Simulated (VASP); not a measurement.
# Ge5Pt (F-43m) in VASP: single point with PBE

Aim: the single point of Ge5Pt with PBE.

Program: VASP 6.6.1. These are calculated values, not measurements. Logs are shortened: lines on timing, memory, paths and dates and some standing lists are left out, and cuts for length are marked.

## Step 1: The cell of the first run

It takes space group F-43m (No. 216, cubic). Conventional cell: a = 7.765 Å, b = 7.765 Å, c = 7.765 Å, α = 90.00°, β = 90.00°, γ = 90.00°. Within 3.6 Å of Ge (site symmetry 3m) lie 9 Ge at 2.74 to 3.22 Å and 3 Pt at 3.22 Å. Ge (site symmetry -43m) has 12 Ge at 3.22 Å and 4 Pt at 3.36 Å within 4.2 Å. Within 4.2 Å of Pt (site symmetry -43m) lie 16 Ge at 3.22 to 3.36 Å.

The cell was generated, and may not be a known phase.

## Step 2: Single point, PBE

Input file INCAR:

```
  PREC = Accurate
  ENCUT = 500
  EDIFF = 1E-6
  ISMEAR = 0
  SIGMA = 0.2
  LREAL = F
  LASPH = T
  NELM = 120
  ALGO = Normal
  ISIF = 2
  LWAVE = F
  LCHARG = F
  GGA = PE
  NBANDS = 49
  GGA_COMPAT = F
```

Input file KPOINTS:

```
regular mesh
0
Gamma
  4 4 4
```

Input file POSCAR:

```
Ge5Pt
1.0
    0.0000000000      3.8826337337      3.8826337337
    3.8826337337      0.0000000000      3.8826337337
    3.8826337337      3.8826337337      0.0000000000
Ge Pt
5 1
Direct
    0.1254048133      0.6248650622      0.6248650622
    0.6248650622      0.6248650622      0.6248650622
    0.6248650622      0.1254048133      0.6248650622
    0.6248650622      0.6248650622      0.1254048133
    0.2500000000      0.2500000000      0.2500000000
    0.0000000000      0.0000000000      0.0000000000
```

Potentials or basis: VASP PAW PBE potentials, release 64 (Ge_d, Pt).

Started as:

```
$ cat potpaw_PBE.64/Ge_d/POTCAR potpaw_PBE.64/Pt/POTCAR > POTCAR
$ mpirun -np 1 vasp_std > vasp.out
```

OUTCAR:

```text
PREC = Accurate
   ENCUT = 500
   EDIFF = 1E-6
   ISMEAR = 0
   LREAL = F
   LASPH = T
   NELM = 120
   ISIF = 2
   GGA = PE

 ion  position               nearest neighbor table
   1  0.125  0.625  0.625-   2 2.74   3 2.74   4 2.74   3 2.75   4 2.75   2 2.75
   2  0.625  0.625  0.625-   1 2.74   3 2.74   4 2.74   1 2.75   3 2.75   4 2.75
   3  0.625  0.125  0.625-   1 2.74   2 2.74   4 2.74   1 2.75   4 2.75   2 2.75
   4  0.625  0.625  0.125-   1 2.74   2 2.74   3 2.74   3 2.75   1 2.75   2 2.75
   5  0.250  0.250  0.250-
   6  0.000  0.000  0.000-

  LATTYP: Found a face centered cubic cell.
 ALAT       =     7.7652674674

  Lattice vectors:

 A1 = (   0.0000000000,   3.8826337337,   3.8826337337)
 A2 = (   3.8826337337,   0.0000000000,   3.8826337337)
 A3 = (   3.8826337337,   3.8826337337,   0.0000000000)

Analysis of symmetry for initial positions (statically):
=====================================================================
 Subroutine PRICEL returns:
 Original cell was already a primitive cell.

 Routine SETGRP: Setting up the symmetry group for a
 face centered cubic supercell.

 Subroutine GETGRP returns: Found 24 space group operations
 (whereof 24 operations were pure point group operations)
 out of a pool of 48 trial point group operations.

The static configuration has the point symmetry T_d .

Analysis of symmetry for dynamics (positions and initial velocities):
=====================================================================
 Subroutine PRICEL returns:
 Original cell was already a primitive cell.

 Routine SETGRP: Setting up the symmetry group for a
 face centered cubic supercell.

 Subroutine GETGRP returns: Found 24 space group operations
 (whereof 24 operations were pure point group operations)
 out of a pool of 48 trial point group operations.

The dynamic configuration has the point symmetry T_d .

 Subroutine INISYM returns: Found 24 space group operations
 (whereof 24 operations are pure point group operations),
 and found     1 'primitive' translations

----------------------------------------------------------------------------------------

                                     Primitive cell

  volume of cell :     117.0602

[... 78 lines left out ...]
   NELM   =    120;   NELMIN=  2; NELMDL= -5     # of ELM steps
   EDIFF  = 0.1E-05   stopping-criterion for ELM
   LREAL  =      F    real-space projection
   EDIFFG = 0.1E-04   stopping-criterion for IOM
   NSW    =      0    number of steps for IOM
   IBRION =     -1    ionic relax: 0-MD 1-quasi-New 2-CG
   NFREE  =      0    steps in history (QN), initial steepest desc. (CG)
   ISIF   =      2    stress and relaxation
   ISYM   =      2    0-nonsym 1-usesym 2-fastsym
   POTIM  = 0.5000    time-step for ionic-motion
   TEBEG  =    0.0;   TEEND  =   0.0 temperature during run
   PSTRESS=    0.0 pullay stress
   NELECT =      80.0000    total number of electrons
   NUPDOWN=      -1.0000    fix difference up-down
   EMIN   =  10.00;   EMAX   =-10.00  energy-range for DOS
   EFERMI =   0.00;   METHOD = LEGACY
   ISMEAR =     0;   SIGMA  =   0.20  broadening in eV -4-tet -1-fermi 0-gaus
   EFERMI_NEDOS =   21; number of points for ismear=-14 and -15
   IALGO  =     38    algorithm
   IMIX   =      4    mixing-type and parameters
     AMIX     =   0.40;   BMIX     =  1.00
     AMIX_MAG =   1.60;   BMIX_MAG =  1.00
  volume/ion in A,a.u.               =      19.51       131.66
  Fermi-wavevector in a.u.,A,eV,Ry     =   1.442010  2.725005 28.291874  2.079394
  Thomas-Fermi vector in A             =   2.560579
   LORBIT       =      0    0 simple, 1 ext, 2 COOP (PROOUT), +10 PAW based schemes
   GGA     = PE    functional components
   LHFCALC =     F    Hartree Fock is set to
   AEXX    =    0.0000 exact exchange contribution
   IVDW    =     0    specifies the selected vdW correction
   LEPSILON=     F    determine dielectric tensor
   LRPA    =     F    only Hartree local field effects (RPA)
 non-spin polarized calculation
 Gauss-broadening in eV      SIGMA  =   0.20
  energy-cutoff  :      500.00
  volume of cell :      117.06
 maximum number of plane-waves:      2996
   NGX = 21   NGY = 21   NGZ = 21

 number of electron      79.9999931 magnetization

 Free energy of the ion-electron system (eV)
  ---------------------------------------------------
  ext. energy  EPLUGINS =         0.00000000
  ---------------------------------------------------
  free energy    TOTEN  =       -25.67108805 eV

  energy without entropy =      -25.57652179  energy(sigma->0) =      -25.62380492

 E-fermi :   6.7877     XC(G=0): -11.2352

 val. band max:        6.7275616021   @ k =  -0.2500   0.5000   0.2500
 cond. band min:       6.8101895158   @ k =  -0.2500   0.5000   0.2500
 fundamental gap:      0.0826279137
 Fermi energy:         6.7876775436

 k-point     1 :       0.0000    0.0000    0.0000
  band No.  band energies     occupation
      1     -18.4005      2.00000
      2     -18.3434      2.00000
      3     -18.3434      2.00000
      4     -18.3428      2.00000
      5     -18.3428      2.00000
      6     -18.3428      2.00000
[... 405 lines left out ...]
     48      11.0717      0.00000
     49      11.4512      0.00000

------------------------ aborting loop because EDIFF is reached ----------------------------------------

  FORCE on cell =-STRESS in cart. coord.  units (eV):
  Direction    XX          YY          ZZ          XY          YZ          ZX
  --------------------------------------------------------------------------------------
  -------------------------------------------------------------------------------------
  Total       -0.4469435     -0.4469435     -0.4469435      0.0000000      0.0000000     -0.0000000
  in kB       -6.1172173     -6.1172173     -6.1172173      0.0000000      0.0000000     -0.0000000
  external PRESSURE =      -6.1172173 kB  Pullay stress =       0.0000000 kB

 VOLUME and BASIS-vectors are now :
 -----------------------------------------------------------------------------
  energy-cutoff  :      500.00
  volume of cell :      117.06
      direct lattice vectors                 reciprocal lattice vectors
     0.000000000  3.882633734  3.882633734    -0.128778565  0.128778565  0.128778565
     3.882633734  0.000000000  3.882633734     0.128778565 -0.128778565  0.128778565
     3.882633734  3.882633734  0.000000000     0.128778565  0.128778565 -0.128778565

 POSITION                                       TOTAL-FORCE (eV/Angst)
 -----------------------------------------------------------------------------------
      4.85224      2.91302      2.91302         0.001042     -0.001042     -0.001042
      4.85224      4.85224      4.85224         0.001042      0.001042      0.001042
      2.91302      4.85224      2.91302        -0.001042      0.001042     -0.001042
      2.91302      2.91302      4.85224        -0.001042     -0.001042      0.001042
      1.94132      1.94132      1.94132         0.000000      0.000000      0.000000
      0.00000      0.00000      0.00000         0.000000      0.000000      0.000000
 -----------------------------------------------------------------------------------
    total drift:                                0.000001      0.000001      0.000001

  FREE ENERGIE OF THE ION-ELECTRON SYSTEM (eV)
  ---------------------------------------------------
  free  energy   TOTEN  =       -25.6710880506 eV

  energy  without entropy=      -25.5765217927  energy(sigma->0) =      -25.62380492
```

It took 60 s on 1 thread of Intel Xeon 8481C, shared host; peak memory 0.25 GiB.

Results:

```yaml
Free_energy: -25.6711 eV
Pressure: -0.6 GPa
Band_gap_on_the_k_mesh: zero (bands 40 and 41 overlap by 0.89 eV)
```

Levels at points of the mesh, in eV from the Fermi level:
| k point | band 37 | band 38 | band 39 | band 40 | band 41 | band 42 |
| --- | --- | --- | --- | --- | --- | --- |
| (0.00, 0.00, 0.00) | -1.23 | -1.23 | -1.23 | -0.25 | 0.07 | 0.07 |
| (0.50, 0.00, 0.00) | -1.66 | -1.66 | -0.83 | 0.16 | 0.33 | 0.33 |
| (0.50, 0.50, 0.00) | -1.56 | -0.59 | -0.59 | 0.40 | 0.67 | 0.76 |

Caveat: spin-orbit coupling is left out, which moves the levels of the heavy elements.

The gap in the log of VASP goes by the Fermi energy; the results here count the filled bands.